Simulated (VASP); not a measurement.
A run of VASP 6.6.1 is set up as follows.

INCAR

```
SYSTEM = BaGaGeH
PREC = Accurate
ENCUT = 520
EDIFF = 1E-7
ISMEAR = 0
SIGMA = 0.03
LREAL = .False.
LASPH = .True.
NELM = 100
ALGO = Normal
ISIF = 2
LWAVE = .False.
LCHARG = .False.
NBANDS = 27
```

KPOINTS

```
Automatic mesh
0
Gamma
  9 9 6
  0 0 0
```

POSCAR

```
BaGaGeH
1.0
    4.3757982845      0.0000000000      0.0000000000
   -2.1878991422      3.7895524762      0.0000000000
    0.0000000000      0.0000000000      5.5321350000
Ba Ga Ge H
1 1 1 1
Direct
    0.3333333333      0.6666666667      0.0000000000
    0.0000000000      0.0000000000      0.5506000000
    0.6666666667      0.3333333333      0.4463000000
    0.0000000000      0.0000000000      0.8830000000
```

Potentials or basis: VASP PAW LDA potentials, release 64 (Ba_sv, Ga_d, Ge_d, H).

Launch:

```sh
$ cat potpaw_LDA.64/Ba_sv/POTCAR potpaw_LDA.64/Ga_d/POTCAR potpaw_LDA.64/Ge_d/POTCAR potpaw_LDA.64/H/POTCAR > POTCAR
$ mpirun -np 1 vasp_std > vasp.out
```

**Question.** Predict the pressure.

**Answer.** -5.1 GPa.

**Question.** Estimate the band gap on the k mesh.

**Answer.** Zero (filled and empty bands touch).

**Question.** Predict the largest force.

**Answer.** 0.251 eV/Å.

Forces in eV/Å, atoms in the order of the input:
```
Ba   0.000  0.000 -0.063
Ga   0.000  0.000  0.180
Ge   0.000  0.000  0.135
H    0.000  0.000 -0.251
```

Caveat: the cell differs from its parent crystal (strain +0.000 along x and y, +0.050 along z); the cell stands under tension; spin-orbit coupling is left out, which moves the levels of the heavy elements.

Timing: the LDA single point behind this (4 atoms in its input) took 95 s of wall time on one MPI rank of Intel Xeon Platinum 8488C (Sapphire Rapids). The host was shared with other jobs.
